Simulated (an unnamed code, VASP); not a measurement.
# GaN in VASP and in the unnamed code

```
Ga N
1.0
    -3.18000    0.00000    0.00000
    -1.59000   -2.75396    0.00000
    -1.27200    0.00000   10.33200
Ga N
4 4
Direct
  0.97083 0.33333 0.90625
  0.17083 0.33333 0.40625
  0.60417 0.66667 0.15625
  0.40417 0.66667 0.65625
  0.29583 0.33333 0.09375
  0.09583 0.33333 0.59375
  0.52917 0.66667 0.34375
  0.32917 0.66667 0.84375
```

Alike in both runs: task single point; functional LDA; k mesh 10 × 10 × 3; occupations gaussian, width 0.05 eV; no spin polarisation.

|  | VASP | unnamed code |
| --- | --- | --- |
| version | VASP 6.6.1 | unnamed code |
| potentials or method | VASP PAW LDA potentials, release 64 (Ga_d, N), cutoff 520 eV | scalar-relativistic, plane waves, PAW |
| valence electrons in the cell | 72 | 72 |

|  | VASP | unnamed code | unnamed code less VASP |
| --- | --- | --- | --- |
| gap on the k mesh at the Fermi level (eV) | 1.26 | 1.24 | -0.015 |
| least direct gap on the mesh (eV) | 1.26 | 1.24 | -0.015 |
| pressure (GPa) | -4.6 | -5.6 | -0.99 |
| traceless stress, the component that is largest in VASP (GPa) | -5.66 | -5.70 | -0.045 |
| rms of the force components (eV/Å) | 0.362 | 0.362 | -0.0005 |

LDA's correlation is that of Perdew and Zunger in VASP and of Perdew and Wang (1992) in the unnamed code. Atom by atom the forces differ by 0.010 eV/Å (rms over components).

How long it took:

- unnamed code: 28 s of wall time on 2 threads of an Arm Neoverse V1, started by `dft run input.yaml --threads 2 --pin off --max-ram 5120MiB --backend cpu --events-out ev --progress --plain --runs-dir out`.

Each time is that of a single run on a shared host, so it is rough. A run may also have computed things that aren't shown. The unnamed code was a development build. These times show the scale of the cost.
